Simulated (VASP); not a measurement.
# HfSiO4 (Pmn2_1) in VASP: single point with PBE

Aim: the single point of HfSiO4 with PBE.

All numbers are computed with VASP 6.6.1; they aren't measurements. Logs are shortened: lines on timing, memory, paths and dates and some standing lists are left out, and cuts for length are marked.

### Step 1. The cell of the first run

It takes space group Pmn2_1 (No. 31, orthorhombic). The conventional cell has a = 6.053 Å, b = 4.939 Å, c = 4.788 Å, α = 90.00°, β = 90.00°, γ = 90.00°. Within 2.7 Å of Hf (site symmetry m) lie 6 O at 2.02 to 2.21 Å. Within 2.1 Å of Si (site symmetry m) lie 4 O at 1.61 to 1.69 Å. Within 2.3 Å of O (site symmetry 1) lie 1 Si at 1.69 Å and 2 Hf at 2.09 to 2.21 Å. Within 2.1 Å of O (site symmetry m) lie 1 Si at 1.61 Å and 1 Hf at 2.02 Å. Within 2.1 Å of O (site symmetry m) lie 1 Si at 1.61 Å and 1 Hf at 2.08 Å.

The cell was generated, and may not be a known phase.

### Step 2. Single point, PBE

File INCAR:

```
SYSTEM = HfSiO4
PREC     = Accurate       ! precision mode
ENCUT    = 600            ! plane-wave cutoff, eV
EDIFF    = 1E-6           ! SCF threshold, eV
ISMEAR   = 0              ! smearing method
SIGMA    = 0.1            ! smearing width, eV
LREAL    = .FALSE.        ! projectors in reciprocal space
LASPH    = .TRUE.         ! aspherical terms in the spheres
NELM     = 120            ! most SCF steps
ALGO     = Normal         ! electronic algorithm
ISIF     = 2              ! what is computed and relaxed
LWAVE    = .FALSE.        ! write WAVECAR
LCHARG   = .FALSE.        ! write CHGCAR
GGA      = PE             ! functional
NBANDS   = 50             ! bands
GGA_COMPAT= .FALSE.
```

File KPOINTS:

```
regular mesh
0
G
  4 4 4
  0 0 0
```

File POSCAR:

```
HfSiO4
1.0
    6.0528169540      0.0000000000      0.0000000000
    0.0000000000      4.9386084037      0.0000000000
    0.0000000000      0.0000000000      4.7877088278
Hf Si O
2 2 8
Direct
    0.5000000000      0.9427254149      0.8023933138
    0.0000000000      0.0572745851      0.3023933138
    0.5000000000      0.3542842778      0.2355690452
    0.0000000000      0.6457157222      0.7355690452
    0.7903190212      0.8265069156      0.5966145628
    0.7096809788      0.1734930844      0.0966145628
    0.2903190212      0.1734930844      0.0966145628
    0.2096809788      0.8265069156      0.5966145628
    0.0000000000      0.3485515694      0.5979786071
    0.5000000000      0.6514484306      0.0979786071
    0.0000000000      0.7036596562      0.0664309983
    0.5000000000      0.2963403438      0.5664309983
```

Potentials or basis: VASP PAW PBE potentials, release 64 (Hf_pv, Si, O).

The run is started by

```console
$ cat potpaw_PBE.64/Hf_pv/POTCAR potpaw_PBE.64/Si/POTCAR potpaw_PBE.64/O/POTCAR > POTCAR
$ mpirun -np 1 vasp_std > vasp.out
```

OUTCAR:

```text
SYSTEM = HfSiO4
   PREC = Accurate
   ENCUT = 600
   EDIFF = 1E-6
   ISMEAR = 0
   LREAL = .FALSE.
   LASPH = .TRUE.
   NELM = 120
   ISIF = 2
   GGA = PE

 ion  position               nearest neighbor table
   1  0.500  0.943  0.802-  10 2.02  12 2.08   5 2.09   8 2.09   7 2.21   6 2.21   3 2.90   4 3.38
                             4 3.38   3 3.39
   2  0.000  0.057  0.302-   9 2.02  11 2.08   6 2.09   7 2.09   5 2.21   8 2.21   4 2.90   3 3.38
                             3 3.38   4 3.39
   3  0.500  0.354  0.236-  10 1.61  12 1.61   6 1.69   7 1.69   1 2.90   2 3.38   2 3.38   1 3.39

   4  0.000  0.646  0.736-   9 1.61  11 1.61   5 1.69   8 1.69   2 2.90   1 3.38   1 3.38   2 3.39

   5  0.790  0.827  0.597-   4 1.69   1 2.09   2 2.21
   6  0.710  0.173  0.097-   3 1.69   2 2.09   1 2.21
   7  0.290  0.173  0.097-   3 1.69   2 2.09   1 2.21
   8  0.210  0.827  0.597-   4 1.69   1 2.09   2 2.21
   9  0.000  0.349  0.598-   4 1.61   2 2.02
  10  0.500  0.651  0.098-   3 1.61   1 2.02
  11  0.000  0.704  0.066-   4 1.61   2 2.08
  12  0.500  0.296  0.566-   3 1.61   1 2.08

  LATTYP: Found a simple orthorhombic cell.
 ALAT       =     4.7877088278
 B/A-ratio  =     1.0315181189
 C/A-ratio  =     1.2642408241

  Lattice vectors:

 A1 = (   0.0000000000,   0.0000000000,  -4.7877088278)
 A2 = (   0.0000000000,   4.9386084037,   0.0000000000)
 A3 = (   6.0528169540,   0.0000000000,   0.0000000000)

Analysis of symmetry for initial positions (statically):
=====================================================================
 Subroutine PRICEL returns:
 Original cell was already a primitive cell.

 Routine SETGRP: Setting up the symmetry group for a
 simple orthorhombic supercell.

 Subroutine GETGRP returns: Found  4 space group operations
 (whereof  2 operations were pure point group operations)
 out of a pool of  8 trial point group operations.

The static configuration has the point symmetry C_1h.
 The point group associated with its full space group is C_2v.

Analysis of symmetry for dynamics (positions and initial velocities):
=====================================================================
 Subroutine PRICEL returns:
 Original cell was already a primitive cell.

[... 127 lines left out ...]
   NELM   =    120;   NELMIN=  2; NELMDL= -5     # of ELM steps
   EDIFF  = 0.1E-05   stopping-criterion for ELM
   LREAL  =      F    real-space projection
[... 7 lines left out ...]
   TEBEG  =    0.0;   TEEND  =   0.0 temperature during run
   PSTRESS=    0.0 pullay stress
   NELECT =      76.0000    total number of electrons
   NUPDOWN=      -1.0000    fix difference up-down
   EMIN   =  10.00;   EMAX   =-10.00  energy-range for DOS
   EFERMI =   0.00;   METHOD = LEGACY
   ISMEAR =     0;   SIGMA  =   0.10  broadening in eV -4-tet -1-fermi 0-gaus
   EFERMI_NEDOS =   21; number of points for ismear=-14 and -15
   IALGO  =     38    algorithm
   IMIX   =      4    mixing-type and parameters
     AMIX     =   0.40;   BMIX     =  1.00
     AMIX_MAG =   1.60;   BMIX_MAG =  1.00
  volume/ion in A,a.u.               =      11.93        80.48
  Fermi-wavevector in a.u.,A,eV,Ry     =   1.325713  2.505234 23.912431  1.757514
  Thomas-Fermi vector in A             =   2.455153
   LORBIT       =      0    0 simple, 1 ext, 2 COOP (PROOUT), +10 PAW based schemes
   GGA     = PE    functional components
   LHFCALC =     F    Hartree Fock is set to
   AEXX    =    0.0000 exact exchange contribution
   IVDW    =     0    specifies the selected vdW correction
   LEPSILON=     F    determine dielectric tensor
   LRPA    =     F    only Hartree local field effects (RPA)
 non-spin polarized calculation
 Gauss-broadening in eV      SIGMA  =   0.10
  energy-cutoff  :      600.00
  volume of cell :      143.12
 maximum number of plane-waves:      4808
   NGX = 25   NGY = 19   NGZ = 19

 number of electron      76.0000000 magnetization

 Free energy of the ion-electron system (eV)
  ---------------------------------------------------
  ext. energy  EPLUGINS =         0.00000000
  ---------------------------------------------------
  free energy    TOTEN  =      -107.01660893 eV

  energy without entropy =     -107.01660893  energy(sigma->0) =     -107.01660893

 E-fermi :   2.9639     XC(G=0): -10.5061

 val. band max:        2.4481706618   @ k =   0.0000   0.5000   0.0000
 cond. band min:       7.0338327009   @ k =   0.0000   0.5000   0.2500
 fundamental gap:      4.5856620391
 Fermi energy:         2.9638983647

 k-point     1 :       0.0000    0.0000    0.0000
  band No.  band energies     occupation
      1     -27.3641      2.00000
      2     -27.2725      2.00000
      3     -27.2659      2.00000
      4     -27.1872      2.00000
      5     -27.1659      2.00000
      6     -27.1247      2.00000
[... 1261 lines left out ...]
     49      12.0349      0.00000
     50      12.0356      0.00000

 [... further k-points ...]

------------------------ aborting loop because EDIFF is reached ----------------------------------------

  FORCE on cell =-STRESS in cart. coord.  units (eV):
  Direction    XX          YY          ZZ          XY          YZ          ZX
  --------------------------------------------------------------------------------------
  -------------------------------------------------------------------------------------
  Total       -1.5370250     -1.2044498     -1.2065834      0.0000000      0.0000000      0.0000000
  in kB      -17.2068606    -13.4837111    -13.5075956      0.0000000      0.0000000      0.0000000
  external PRESSURE =     -14.7327224 kB  Pullay stress =       0.0000000 kB

 VOLUME and BASIS-vectors are now :
 -----------------------------------------------------------------------------
  energy-cutoff  :      600.00
  volume of cell :      143.12
      direct lattice vectors                 reciprocal lattice vectors
     6.052816954  0.000000000  0.000000000     0.165212331  0.000000000  0.000000000
     0.000000000  4.938608404  0.000000000     0.000000000  0.202486190  0.000000000
     0.000000000  0.000000000  4.787708828     0.000000000  0.000000000  0.208868174

 POSITION                                       TOTAL-FORCE (eV/Angst)
 -----------------------------------------------------------------------------------
      3.02641      4.65575      3.84163         0.000000      0.081926      0.019090
      0.00000      0.28286      1.44777         0.000000     -0.081926      0.019090
      3.02641      1.74967      1.12784         0.000000     -0.061257     -0.058851
      0.00000      3.18894      3.52169         0.000000      0.061257     -0.058851
      4.78366      4.08179      2.85642        -0.081268      0.105839      0.007831
      4.29557      0.85681      0.46256         0.081268     -0.105839      0.007831
      1.75725      0.85681      0.46256        -0.081268     -0.105839      0.007831
      1.26916      4.08179      2.85642         0.081268      0.105839      0.007831
      0.00000      1.72136      2.86295         0.000000     -0.156856     -0.132955
      3.02641      3.21725      0.46909         0.000000      0.156856     -0.132955
      0.00000      3.47510      0.31805         0.000000      0.125951      0.157055
      3.02641      1.46351      2.71191         0.000000     -0.125951      0.157055
 -----------------------------------------------------------------------------------
    total drift:                                0.000000      0.000000     -0.000538

  FREE ENERGIE OF THE ION-ELECTRON SYSTEM (eV)
  ---------------------------------------------------
  free  energy   TOTEN  =      -107.0166089301 eV

  energy  without entropy=     -107.0166089301  energy(sigma->0) =     -107.01660893
```

OSZICAR:

```text
N       E                     dE             d eps       ncg     rms          rms(c)
DAV:   1     0.502027681275E+03    0.50203E+03   -0.45441E+04  2700   0.164E+03
DAV:   2    -0.907402501236E+02   -0.59277E+03   -0.57343E+03  3310   0.385E+02
DAV:   3    -0.124289189097E+03   -0.33549E+02   -0.33351E+02  3256   0.876E+01
DAV:   4    -0.124742304022E+03   -0.45311E+00   -0.45244E+00  3456   0.110E+01
DAV:   5    -0.124748159798E+03   -0.58558E-02   -0.58535E-02  3384   0.119E+00    0.731E+01
DAV:   6    -0.107099317926E+03    0.17649E+02   -0.74256E+01  3168   0.381E+01    0.587E+01
DAV:   7    -0.107040741826E+03    0.58576E-01   -0.41563E+00  3424   0.934E+00    0.396E+01
DAV:   8    -0.107094775007E+03   -0.54033E-01   -0.88441E-01  3304   0.517E+00    0.114E+01
DAV:   9    -0.107016437824E+03    0.78337E-01   -0.37108E-01  3078   0.305E+00    0.289E+00
DAV:  10    -0.107016558631E+03   -0.12081E-03   -0.20067E-02  3448   0.738E-01    0.342E-01
DAV:  11    -0.107016404601E+03    0.15403E-03   -0.21899E-03  3062   0.274E-01    0.340E-01
DAV:  12    -0.107016558807E+03   -0.15421E-03   -0.29715E-04  3080   0.927E-02    0.954E-02
DAV:  13    -0.107016607430E+03   -0.48623E-04   -0.12023E-04  3392   0.534E-02    0.209E-02
DAV:  14    -0.107016606471E+03    0.95938E-06   -0.18944E-05  3352   0.265E-02    0.331E-02
DAV:  15    -0.107016608825E+03   -0.23542E-05   -0.83696E-06  3094   0.150E-02    0.146E-02
DAV:  16    -0.107016608930E+03   -0.10505E-06   -0.71950E-07  1616   0.560E-03
   1 F= -.10701661E+03 E0= -.10701661E+03  d E =-.247806E-14
```

Run time: 4.4 min. Hardware: 1 thread of Oxide Virtual Turin-like, shared host; peak memory 0.34 GiB.

What came out:

```yaml
Free_energy: -107.0166 eV
Pressure: -1.5 GPa
Largest_force: 0.206 eV/Å
Band_gap_on_the_k_mesh: 4.59 eV (least direct gap 4.69 eV)
```

Forces on the atoms (eV/Å):
```
Hf   0.000  0.082  0.019
Hf   0.000 -0.082  0.019
Si   0.000 -0.061 -0.059
Si   0.000  0.061 -0.059
O   -0.081  0.106  0.008
O    0.081 -0.106  0.008
O   -0.081 -0.106  0.008
O    0.081  0.106  0.008
O    0.000 -0.157 -0.133
O    0.000  0.157 -0.133
O    0.000  0.126  0.157
O    0.000 -0.126  0.157
```

Stress tensor (GPa, compression positive):
```
-1.72  0.00  0.00
 0.00 -1.35  0.00
 0.00  0.00 -1.35
```

Levels at points of the mesh, in eV from the valence-band top:
| k point | band 34 | band 35 | band 36 | band 37 | band 38 | band 39 | band 40 | band 41 | band 42 | band 43 |
| --- | --- | --- | --- | --- | --- | --- | --- | --- | --- | --- |
| (0.00, 0.00, 0.00) | -0.87 | -0.72 | -0.60 | -0.38 | -0.36 | 4.77 | 5.27 | 5.42 | 5.63 | 5.65 |
| (0.50, 0.00, 0.00) | -1.21 | -0.73 | -0.73 | -0.48 | -0.48 | 5.04 | 5.04 | 5.55 | 5.55 | 6.03 |
| (0.00, 0.50, 0.00) | -0.86 | -0.67 | -0.66 | -0.64 | 0.00 | 4.70 | 4.86 | 5.00 | 5.25 | 5.63 |
| (0.50, 0.50, 0.00) | -0.93 | -0.70 | -0.70 | -0.54 | -0.54 | 5.01 | 5.01 | 5.27 | 5.27 | 5.63 |
| (0.00, 0.00, 0.50) | -1.07 | -0.47 | -0.47 | -0.18 | -0.18 | 4.78 | 4.78 | 5.49 | 5.49 | 5.84 |
| (0.50, 0.00, 0.50) | -1.27 | -0.64 | -0.64 | -0.34 | -0.34 | 5.35 | 5.35 | 5.37 | 5.37 | 5.51 |
| (0.00, 0.50, 0.50) | -0.70 | -0.68 | -0.68 | -0.25 | -0.25 | 4.60 | 4.60 | 5.63 | 5.63 | 5.69 |
| (0.50, 0.50, 0.50) | -0.88 | -0.53 | -0.53 | -0.43 | -0.43 | 5.03 | 5.03 | 5.48 | 5.48 | 5.59 |

Caveat: spin-orbit coupling is left out, which moves the levels of the heavy elements. A k mesh can miss the band edges.
